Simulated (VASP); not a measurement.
# Al5Zn4Ga3O16 (P1) in VASP: single point with HSE06

Aim: the single point of Al5Zn4Ga3O16 with HSE06.

All numbers are computed with VASP 6.6.1; they aren't measurements. Logs are shortened: lines on timing, memory, paths and dates and some standing lists are left out, and cuts for length are marked.

## (1) The cell of the first run

The typed cell holds 56 atoms: a = 8.186 Å, b = 8.186 Å, c = 8.186 Å, α = 90.00°, β = 90.00°, γ = 90.00°.

## (2) Single point, HSE06

The input, POSCAR:

```
Al5Zn4Ga3O16
1.0
    8.1856710000      0.0000000000      0.0000000000
    0.0000000000      8.1856710000      0.0000000000
    0.0000000000      0.0000000000      8.1856710000
Zn Al O Ga
8 10 32 6
Direct
    0.8707680000      0.3755250000      0.3728260000
    0.3783790000      0.8752420000      0.3732870000
    0.3784850000      0.3752850000      0.8768850000
    0.1271170000      0.1236060000      0.1235920000
    0.8713840000      0.8751480000      0.8767020000
    0.6237530000      0.6269780000      0.1237200000
    0.6235550000      0.1237030000      0.6271770000
    0.1272020000      0.6276210000      0.6273910000
    0.5001590000      0.0002870000      0.0002710000
    0.7466720000      0.2496780000      0.0004870000
    0.7494580000      0.0008130000      0.2466400000
    0.2509490000      0.7537030000      0.9998720000
    0.5017560000      0.4993660000      0.5018700000
    0.5033660000      0.2497760000      0.2496530000
    0.2525740000      0.9982230000      0.7525430000
    0.7455800000      0.4993400000      0.7514720000
    0.0000990000      0.7533590000      0.2471050000
    0.4986630000      0.7493740000      0.7519540000
    0.5153370000      0.0142300000      0.2351630000
    0.7361070000      0.2352690000      0.2341550000
    0.5136700000      0.2353040000      0.0154160000
    0.7338150000      0.0152070000      0.0127570000
    0.0093310000      0.5193680000      0.2409420000
    0.2352760000      0.7450540000      0.2332770000
    0.0162610000      0.7444230000      0.0145130000
    0.2408990000      0.5195010000      0.0090150000
    0.0172360000      0.0076870000      0.7411080000
    0.2416570000      0.2321610000      0.7434440000
    0.0123850000      0.2395360000      0.5100650000
    0.2434020000      0.0083700000      0.5186950000
    0.2695160000      0.2600810000      0.2586820000
    0.4947160000      0.4853920000      0.2667280000
    0.4947060000      0.2652430000      0.4841860000
    0.2691820000      0.4908190000      0.4921940000
    0.5127310000      0.5145150000      0.7368220000
    0.7324360000      0.7342560000      0.7428630000
    0.5077370000      0.7337710000      0.5163540000
    0.7337950000      0.5075770000      0.5172720000
    0.7651960000      0.7668850000      0.2557540000
    0.9838750000      0.9860990000      0.2563400000
    0.9904730000      0.7587770000      0.4811390000
    0.7586460000      0.9902000000      0.4817530000
    0.7559740000      0.2646600000      0.7670770000
    0.9803370000      0.4918300000      0.7591110000
    0.9811290000      0.2606010000      0.9924320000
    0.7548860000      0.4840200000      0.9845960000
    0.2649430000      0.7647310000      0.7662320000
    0.4870290000      0.9844160000      0.7653410000
    0.4853060000      0.7654750000      0.9867770000
    0.2663920000      0.9868790000      0.9859450000
    0.9975480000      0.5029150000      0.0001070000
    0.0012080000      0.9988970000      0.4986750000
    0.2544110000      0.2490800000      0.5013410000
    0.2526950000      0.5029720000      0.2504060000
    0.7486690000      0.7489460000      0.4989830000
    0.9986690000      0.2493300000      0.7516280000
```

The input, INCAR.step1:

```
PREC = Accurate
ENCUT = 520
EDIFF = 1E-5
ISMEAR = -1
SIGMA = 0.05
LREAL = Auto
LASPH = True
NELM = 60
ALGO = Normal
ISIF = 2
LWAVE = True
GGA = PE
NBANDS = 232
NCORE = 4
```

The input, INCAR.step2:

```
PREC = Accurate
ENCUT = 520
EDIFF = 1E-6
ISMEAR = -1
SIGMA = 0.05
LREAL = Auto
LASPH = True
NELM = 60
ALGO = Normal
ISIF = 2
LWAVE = False
LCHARG = True
GGA = PE
LHFCALC = True
HFSCREEN = 0.2079
PRECFOCK = Fast
LELF = True
LVHAR = True
ISTART = 1
NBANDS = 232
NCORE = 4
```

The input, KPOINTS:

```
Automatic mesh
0
Gamma
  1 1 1
```

Potentials or basis: VASP PAW PBE potentials, release 64 (Zn, Al, O, Ga_d).

On the command line:

```sh
> cat potpaw_PBE.64/Zn/POTCAR potpaw_PBE.64/Al/POTCAR potpaw_PBE.64/O/POTCAR potpaw_PBE.64/Ga_d/POTCAR > POTCAR
> cp INCAR.step1 INCAR
> mpirun -np 4 vasp_gam > vasp.out
> cp INCAR.step2 INCAR
> mpirun -np 4 vasp_gam > vasp.out
```

OUTCAR:

```text
PREC = Accurate
   ENCUT = 520
   EDIFF = 1E-6
   ISMEAR = -1
   LREAL = Auto
   LASPH = True
   NELM = 60
   ISIF = 2
   GGA = PE
   LHFCALC = True
   HFSCREEN = 0.2079
   PRECFOCK = Fast
   ISTART = 1

 ion  position               nearest neighbor table
   1  0.871  0.376  0.373-  20 1.95  38 1.96  23 1.96  29 1.96
   2  0.378  0.875  0.373-  24 1.95  30 1.96  19 1.96  37 1.96
   3  0.378  0.375  0.877-  28 1.95  35 1.95  21 1.96  26 1.96
   4  0.127  0.124  0.124-  50 1.95  40 1.96  31 1.96  45 1.96
   5  0.871  0.875  0.877-  22 1.96  36 1.96  25 1.96  27 1.96
   6  0.624  0.627  0.124-  46 1.95  39 1.95  49 1.96  32 1.96
   7  0.624  0.124  0.627-  43 1.95  33 1.96  48 1.96  42 1.96
   8  0.127  0.628  0.627-  47 1.96  34 1.96  41 1.96  44 1.96
   9  0.500  0.000  0.000-  22 1.92  50 1.92  49 1.93  19 1.93  48 1.93  21 1.93  15 2.87  11 2.87
                            12 2.87  10 2.87  14 2.89  18 2.89
  10  0.747  0.250  0.000-  21 1.91  43 1.92  20 1.92  45 1.92  46 1.92  22 1.92  14 2.85  11 2.87
                             9 2.87  16 2.89  56 2.90  51 2.92
  11  0.749  0.001  0.247-  39 1.92  19 1.92  22 1.92  40 1.92  20 1.93  42 1.93  10 2.87  14 2.87
                             9 2.87  17 2.88  52 2.92  55 2.92
  12  0.251  0.754  1.000-  24 1.92  50 1.92  47 1.92  26 1.92  49 1.92  25 1.93  15 2.85  18 2.87
                             9 2.87  17 2.88  54 2.90  51 2.92
  13  0.502  0.499  0.502-  38 1.90  34 1.91  33 1.92  37 1.92  32 1.93  35 1.93  16 2.86  55 2.87
[... 41 lines left out ...]
  49  0.485  0.765  0.987-  12 1.92   9 1.93  18 1.93   6 1.96
  50  0.266  0.987  0.986-  15 1.92  12 1.92   9 1.92   4 1.95
  51  0.998  0.503  0.000-  23 1.98  44 1.98  25 1.99  45 1.99  46 2.00  26 2.00  17 2.88  16 2.90
                            56 2.91  10 2.92  12 2.92
  52  0.001  0.999  0.499-  41 1.97  29 1.97  27 1.99  30 1.99  40 1.99  42 1.99  17 2.88  55 2.91
                            56 2.91  53 2.91  11 2.92  15 2.92
  53  0.254  0.249  0.501-  33 1.98  30 1.98  34 1.98  29 1.98  28 1.99  31 1.99  13 2.88  14 2.90
                            15 2.91  52 2.91
  54  0.253  0.503  0.250-  26 1.98  34 1.99  32 1.99  24 1.99  31 1.99  23 2.00  13 2.90  12 2.90
                            17 2.91  14 2.92
  55  0.749  0.749  0.499-  37 1.98  42 1.98  38 1.99  41 1.99  39 2.00  36 2.00  13 2.87  16 2.91
                            52 2.91  18 2.91  17 2.91  11 2.92
  56  0.999  0.249  0.752-  45 1.98  29 1.98  27 1.99  44 1.99  43 1.99  28 2.00  10 2.90  51 2.91
                            16 2.91  52 2.91  15 2.92

  LATTYP: Found a simple cubic cell.
 ALAT       =     8.1856710000

  Lattice vectors:

 A1 = (   8.1856710000,   0.0000000000,   0.0000000000)
 A2 = (   0.0000000000,   8.1856710000,   0.0000000000)
 A3 = (   0.0000000000,   0.0000000000,   8.1856710000)

Analysis of symmetry for initial positions (statically):
=====================================================================
 Subroutine PRICEL returns:
 Original cell was already a primitive cell.

 Routine SETGRP: Setting up the symmetry group for a
 simple cubic supercell.

 Subroutine GETGRP returns: Found  1 space group operations
 (whereof  1 operations were pure point group operations)
 out of a pool of 48 trial point group operations.

The static configuration has the point symmetry C_1 .

Analysis of symmetry for dynamics (positions and initial velocities):
=====================================================================
 Subroutine PRICEL returns:
 Original cell was already a primitive cell.

 Routine SETGRP: Setting up the symmetry group for a
 simple cubic supercell.

 Subroutine GETGRP returns: Found  1 space group operations
 (whereof  1 operations were pure point group operations)
 out of a pool of 48 trial point group operations.

The dynamic configuration has the point symmetry C_1 .

 Subroutine INISYM returns: Found  1 space group operations
 (whereof  1 operations are pure point group operations),
 and found     1 'primitive' translations

----------------------------------------------------------------------------------------

                                     Primitive cell

  volume of cell :     548.4826

  direct lattice vectors                    reciprocal lattice vectors
[... 138 lines left out ...]

  Length of vectors
     0.122164695  0.122164695  0.122164695

  Shift w.r.t. Gamma in fractional coordinates (k-lattice)
     0.000000000  0.000000000  0.000000000

 Subroutine IBZKPT returns following result:
 ===========================================

 Found      1 irreducible k-points:

 Following reciprocal coordinates:
            Coordinates               Weight
  0.000000  0.000000  0.000000      1.000000
   k-points           NKPTS =      1   k-points in BZ     NKDIM =      1   number of bands    NBANDS=    232
   number of dos      NEDOS =    301   number of ions     NIONS =     56
   total plane-waves  NPLWV = 262144
   dimension x,y,z NGX =    64 NGY =   64 NGZ =   64
   dimension x,y,z NGXF=   128 NGYF=  128 NGZF=  128
   ions per type =               8  10  32   6
   NGX,Y,Z   is equivalent  to a cutoff of  13.00, 13.00, 13.00 a.u.
   NGXF,Y,Z  is equivalent  to a cutoff of  26.00, 26.00, 26.00 a.u.
 SYSTEM =  unknown system
   PREC   = accura    normal or accurate (medium, high low for compatibility)
   ISTART =      1    job   : 0-new  1-cont  2-samecut
   ICHARG =      0    charge: 1-file 2-atom 10-const
   ISPIN  =      1    spin polarized calculation?
   LNONCOLLINEAR =      F non collinear calculations
   LSORBIT =      F    spin-orbit coupling
   LASPH  =      T    aspherical Exc in radial PAW
   ENCUT  =  520.0 eV  38.22 Ry    6.18 a.u.  15.22 15.22 15.22*2*pi/ulx,y,z
   NELM   =     60;   NELMIN=  2; NELMDL=  0     # of ELM steps
   EDIFF  = 0.1E-05   stopping-criterion for ELM
   LREAL  =      T    real-space projection
   EDIFFG = 0.1E-04   stopping-criterion for IOM
   NSW    =      0    number of steps for IOM
   IBRION =     -1    ionic relax: 0-MD 1-quasi-New 2-CG
   NFREE  =      0    steps in history (QN), initial steepest desc. (CG)
   ISIF   =      2    stress and relaxation
   ISYM   =      3    0-nonsym 1-usesym 2-fastsym
   POTIM  = 0.5000    time-step for ionic-motion
   TEBEG  =    0.0;   TEEND  =   0.0 temperature during run
   PSTRESS=    0.0 pullay stress
   NELECT =     396.0000    total number of electrons
   NUPDOWN=      -1.0000    fix difference up-down
   EMIN   =  10.00;   EMAX   =-10.00  energy-range for DOS
   EFERMI =   0.00;   METHOD = LEGACY
   ISMEAR =    -1;   SIGMA  =   0.05  broadening in eV -4-tet -1-fermi 0-gaus
   EFERMI_NEDOS =   21; number of points for ismear=-14 and -15
   IALGO  =     38    algorithm
   IMIX   =      1    mixing-type and parameters
     AMIX     =   0.40;   BMIX     =  1.00
     AMIX_MAG =   1.60;   BMIX_MAG =  1.00
  volume/ion in A,a.u.               =       9.79        66.10
  Fermi-wavevector in a.u.,A,eV,Ry     =   1.468652  2.775350 29.346938  2.156939
  Thomas-Fermi vector in A             =   2.584124
   LORBIT       =      0    0 simple, 1 ext, 2 COOP (PROOUT), +10 PAW based schemes
   GGA     = PE    functional components
   LHFCALC =     T    Hartree Fock is set to
   PRECFOCK=fast      Normal, Fast or Accurate (Low or Medium for compatibility)
   ENCUT4O =  -1.0   cutoff for four orbital integrals eV
   NKREDX  =     1    reduce k-point grid by
   NKREDY  =     1    reduce k-point grid by
   NKREDZ  =     1    reduce k-point grid by
   AEXX    =    0.2500 exact exchange contribution
   HFSCREEN=    0.2079 screening length (either q_TF or 0.3 A-1)
   HFSCREENC=   0.2079 screening length for correlation (either q_TF or 0.3 A-1)
   ENCUTFOCK=  -1.0 apply spherical cutoff to Coloumb kernel
   IVDW    =     0    specifies the selected vdW correction
   LEPSILON=     F    determine dielectric tensor
   LRPA    =     F    only Hartree local field effects (RPA)
 non-spin polarized calculation
  energy-cutoff  :      520.00
  volume of cell :      548.48
 maximum number of plane-waves:      7386
 NGX is ok and might be reduce to    64

 number of electron     396.0000103 magnetization

 Free energy of the ion-electron system (eV)
  ---------------------------------------------------
  ext. energy  EPLUGINS =         0.00000000
  ---------------------------------------------------
  free energy    TOTEN  =      -432.71709074 eV

  energy without entropy =     -432.71709074  energy(sigma->0) =     -432.71709074

 E-fermi :   3.7768     XC(G=0):  -9.4306

 val. band max:        2.5088208640   @ k =   0.0000   0.0000   0.0000
 cond. band min:       7.8556798325   @ k =   0.0000   0.0000   0.0000
 fundamental gap:      5.3468589685
 Fermi energy:         3.7768384113

 k-point     1 :       0.0000    0.0000    0.0000
  band No.  band energies     occupation
      1     -17.8991      2.00000
      2     -17.1140      2.00000
      3     -17.1016      2.00000
      4     -17.0917      2.00000
      5     -17.0827      2.00000
      6     -17.0694      2.00000
[... 202 lines left out ...]
    209      11.7532      0.00000
    210      12.4307      0.00000
 [bands above 210 left out]

------------------------ aborting loop because EDIFF is reached ----------------------------------------

  FORCE on cell =-STRESS in cart. coord.  units (eV):
  Direction    XX          YY          ZZ          XY          YZ          ZX
  --------------------------------------------------------------------------------------
  -------------------------------------------------------------------------------------
  Total       -1.6784843     -1.7561139     -1.8559767      1.7573369     -0.0183209      0.0825252
  in kB       -4.9030350     -5.1297995     -5.4215097      5.1333722     -0.0535173      0.2410650
  external PRESSURE =      -5.1514481 kB  Pullay stress =       0.0000000 kB

 VOLUME and BASIS-vectors are now :
 -----------------------------------------------------------------------------
  energy-cutoff  :      520.00
  volume of cell :      548.48
      direct lattice vectors                 reciprocal lattice vectors
     8.185671000  0.000000000  0.000000000     0.122164695  0.000000000  0.000000000
     0.000000000  8.185671000  0.000000000     0.000000000  0.122164695  0.000000000
     0.000000000  0.000000000  8.185671000     0.000000000  0.000000000  0.122164695

 POSITION                                       TOTAL-FORCE (eV/Angst)
 -----------------------------------------------------------------------------------
      7.12782      3.07392      3.05183        -0.004695     -0.001858      0.016758
      3.09729      7.16444      3.05560         0.023726      0.006653      0.014860
      3.09815      3.07196      7.17789         0.048810      0.011069      0.019141
      1.04054      1.01180      1.01168        -0.020250     -0.031088     -0.039490
      7.13286      7.16367      7.17639         0.020294      0.009469      0.047377
      5.10584      5.13224      1.01273        -0.021228     -0.001587     -0.034463
[... 48 lines left out ...]
      6.12836      6.13063      4.08451        -0.004851     -0.037178      0.001612
      8.17478      2.04093      6.15258        -0.028045      0.002124      0.023421
 -----------------------------------------------------------------------------------
    total drift:                                0.011729     -0.003483      0.005207

  FREE ENERGIE OF THE ION-ELECTRON SYSTEM (eV)
  ---------------------------------------------------
  free  energy   TOTEN  =      -432.7170907408 eV

  energy  without entropy=     -432.7170907407  energy(sigma->0) =     -432.71709074
```

Run time: 12 min. Hardware: 4 MPI ranks of Oxide Virtual Turin-like, shared host; peak memory 0.35 GiB.

Results:

```
Free energy            : -432.7171 eV
Pressure               : -0.5 GPa
Largest force          : 0.330 eV/Å
Band gap on the k mesh : 5.35 eV
```

Forces on the atoms (eV/Å):
```
Zn  -0.005 -0.002  0.017
Zn   0.024  0.007  0.015
Zn   0.049  0.011  0.019
Zn  -0.020 -0.031 -0.039
Zn   0.020  0.009  0.047
Zn  -0.021 -0.002 -0.034
Zn  -0.033  0.006 -0.016
Zn  -0.007  0.007 -0.009
Al  -0.001  0.009  0.001
Al  -0.032 -0.011  0.016
Al   0.000  0.031 -0.034
Al   0.005  0.032 -0.025
Al   0.022 -0.008  0.033
Al   0.038 -0.017 -0.015
Al   0.024 -0.036  0.041
Al  -0.028 -0.014 -0.012
Al   0.002  0.019 -0.018
Al  -0.026 -0.019  0.018
O    0.163  0.143 -0.171
O   -0.161 -0.158 -0.166
O    0.163 -0.179  0.175
O   -0.200  0.162  0.150
O    0.152  0.174 -0.179
O   -0.152 -0.135 -0.171
O    0.163 -0.192  0.174
O   -0.154  0.166  0.139
O    0.153  0.132 -0.187
O   -0.158 -0.182 -0.143
O    0.171 -0.169  0.159
O   -0.148  0.155  0.174
O    0.178  0.145  0.147
O   -0.147 -0.157  0.178
O   -0.173  0.181 -0.191
O    0.199 -0.189 -0.169
O    0.166  0.170 -0.192
O   -0.161 -0.139 -0.136
O    0.167 -0.182  0.159
O   -0.205  0.179  0.186
O    0.148  0.161  0.130
O   -0.164 -0.166  0.197
O   -0.161  0.187 -0.184
O    0.156 -0.152 -0.155
O    0.146  0.139  0.173
O   -0.174 -0.144  0.174
O   -0.168  0.187 -0.143
O    0.169 -0.152 -0.157
O    0.157  0.159  0.167
O   -0.146 -0.170  0.169
O   -0.168  0.178 -0.147
O    0.200 -0.165 -0.171
Ga  -0.031  0.026 -0.003
Ga   0.007 -0.018 -0.029
Ga   0.033  0.018  0.008
Ga   0.002  0.029  0.006
Ga  -0.005 -0.037  0.002
Ga  -0.028  0.002  0.023
```

Stress tensor (GPa, compression positive):
```
-0.49  0.51  0.02
 0.51 -0.51 -0.01
 0.02 -0.01 -0.54
```

Levels at points of the mesh, in eV from the valence-band top:
```csv
k point,band 196,band 197,band 198,band 199,band 200,band 201
"(0.00, 0.00, 0.00)",-0.01,-0.01,0.00,5.35,8.22,8.29
```

Caveat: the k points lie up to 0.77 Å⁻¹ apart; the PAW data sets were made with another functional, which shifts forces and pressure a little.
